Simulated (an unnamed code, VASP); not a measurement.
Two plane-wave programs on Sr

Contents of INCAR:

```
SYSTEM = Sr
ALGO = Normal
EDIFF = 1E-7
ENCUT = 520
GGA = PS
ISIF = 2
ISMEAR = 0
LASPH = .True.
LCHARG = .False.
LREAL = .False.
LWAVE = .False.
NBANDS = 22
NELM = 80
PREC = Accurate
SIGMA = 0.1
```

Contents of KPOINTS:

```
k-points
0
Gamma
  5 5 8
  0 0 0
```

The input POSCAR:

```
Sr
1.0
    7.0659520000      0.0000000000      0.0000000000
   -3.5329760000      6.1192940000      0.0000000000
    0.0000000000      0.0000000000      3.8166330000
Sr
3
Direct
    0.0000000000      0.6657830000      0.0052402209
    0.3342170000      0.3342170000      0.0000000000
    0.6657830000      0.0000000000      0.0000000000
```

Input for the unnamed code:

```yaml
crystal:
  lattice:
    - [7.065952, 0.0, 0.0]
    - [-3.532976, 6.119294, 0.0]
    - [0.0, 0.0, 3.816633]
  atoms:
    - { symbol: Sr, position: [0.0, 0.665783, 0.005240220896271661] }
    - { symbol: Sr, position: [0.334217, 0.334217, 0.0] }
    - { symbol: Sr, position: [0.665783, 0.0, 0.0] }
basis:
  ecutwfc: 510.0
kpoints:
  mp_grid:
    grid: [5, 5, 8]
hamiltonian:
  xc: pbesol
  pseudopotentials:
    kind: paw
scf:
  occupations:
    method: gaussian
    width: 0.1
output:
  forces: true
```

Alike in both runs: task single point; functional PBEsol; k mesh 5 × 5 × 8; occupations gaussian, width 0.1 eV; no spin polarisation.

|  | VASP | unnamed code |
| --- | --- | --- |
| version | VASP 6.6.1 | unnamed code |
| potentials or method | VASP PAW PBE potentials, release 64 (Sr_sv), cutoff 520 eV | plane waves, PAW |
| valence electrons in the cell | 30 | 30 |

```tsv
	VASP	unnamed code	unnamed code less VASP
rms of the force components (eV/Å)	0.009	0.009	0.0000
```

VASP's potentials were made for PBE, not for PBEsol. Atom by atom the forces differ by 0.000 eV/Å (rms over components).
